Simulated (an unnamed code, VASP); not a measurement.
# Ga2AsP in VASP and in the unnamed code

INCAR

```
PREC = Accurate
ENCUT = 500
EDIFF = 1E-6
ISMEAR = 0
SIGMA = 0.01
LREAL = F
LASPH = T
NELM = 120
ALGO = Normal
ISIF = 2
LWAVE = F
LCHARG = F
GGA = PE
NBANDS = 26
GGA_COMPAT = F
```

KPOINTS

```
Automatic mesh
0
Gamma
  2 2 2
```

POSCAR

```
Ga2AsP
1.0
    3.9313280010      0.0000000000      0.0000000000
    0.0000000000      3.9313280010      0.0000000000
    0.0000000000      0.0000000000      5.5531814462
P Ga As
1 2 1
Direct
    0.0000000000      0.0000000000      0.0000000000
    0.0000000000      0.5000000000      0.7585251816
    0.5000000000      0.0000000000      0.2414748184
    0.5000000000      0.5000000000      0.5000000000
```

Input for the unnamed code:

```yaml
crystal:
  lattice:
    - [3.931328001, 0.0, 0.0]
    - [0.0, 3.931328001, 0.0]
    - [0.0, 0.0, 5.5531814462]
  atoms:
    - { symbol: P, position: [0.0, 0.0, 0.0] }
    - { symbol: Ga, position: [0.0, 0.5, 0.7585251816] }
    - { symbol: As, position: [0.5, 0.5, 0.5] }
    - { symbol: Ga, position: [0.5, 0.0, 0.2414748184] }
kpoints:
  mp_grid: { grid: [2, 2, 2] }
hamiltonian:
  xc: pbe
scf:
  occupations: { method: fixed }
  n_extra_bands: 5
output:
  forces: true
  stress: true
  eigenvalues: true
```

Alike in both runs: task single point; functional PBE; k mesh 2 × 2 × 2; no spin polarisation.

```csv
,VASP,unnamed code
version,VASP 6.6.1,unnamed code
potentials or method,"VASP PAW PBE potentials, release 64 (P, Ga_d, As)",plane waves
plane-wave cutoff (eV),500,420
occupations,"gaussian, width 0.01 eV",fixed
valence electrons in the cell,36,46
```

VASP gave:

```
gap on the k mesh at the Fermi level (eV) : 1.04
pressure (GPa)                            : 5.0
rms of the force components (eV/Å)        : 0.021
```

Q: What did the unnamed code give for the same quantities?

A: gap on the k mesh at the Fermi level (eV): 1.04; pressure (GPa): 4.9; rms of the force components (eV/Å): 0.014.

VASP's potentials hold 36 valence electrons a cell and the unnamed code's 46, so a difference there can come from the potentials and not from the codes.

The k mesh is coarse, so the values compare programs but aren't converged.

Run times:

- unnamed code: 0.99 s of wall time on 4 threads of an Arm Neoverse N1, started by `dft run input.yaml --threads 4 --pin off --max-ram 3686MiB --backend cpu --events-out ev --progress --plain --runs-dir out`.

Each time is that of a single run on a host shared with other jobs, which can slow it. A time includes anything else that the run computed. The unnamed code was a development build.
